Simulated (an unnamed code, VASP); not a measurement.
Ni in VASP and in the unnamed code

```
CELL_PARAMETERS angstrom
0.00000 2.55012 2.55012
2.55012 0.00000 2.55012
2.55012 2.55012 0.00000
ATOMIC_POSITIONS crystal
Ni 0.12500 0.12500 0.12500
Ni 0.87500 0.87500 0.87500
```

Alike in both runs: functional PBE; k mesh 11 × 11 × 11; occupations fermi-dirac, width 0.05 eV; collinear spin.

The unnamed code relaxed the structure, and its values are those at the end. VASP's run is a single point on that final structure, the one shown.

|  | VASP | unnamed code |
| --- | --- | --- |
| version | VASP 6.6.1 | unnamed code |
| potentials or method | VASP PAW PBE potentials, release 64 (Ni) | plane waves (420 eV) with PAW, scalar-relativistic |
| plane-wave cutoff (eV) | 520 | 420 |
| valence electrons in the cell | 20 | 36 |

VASP gave:

* pressure (GPa): 0.0
* net moment per atom (μB): 0.80
* size of the moment on the site where the two differ most (μB): 0.80

**Question.** Which values does the unnamed code return?

**Answer.** Pressure (GPa): 0.0; net moment per atom (μB): 0.81; size of the moment on the site where the two differ most (μB): 0.85.

Site moments also hang on the region over which each program counts them. The functional is the same, so the differences come from potentials, cutoffs and numerics. VASP's potentials hold 20 valence electrons a cell and the unnamed code's 36, so a difference there can come from the potentials and not from the codes.
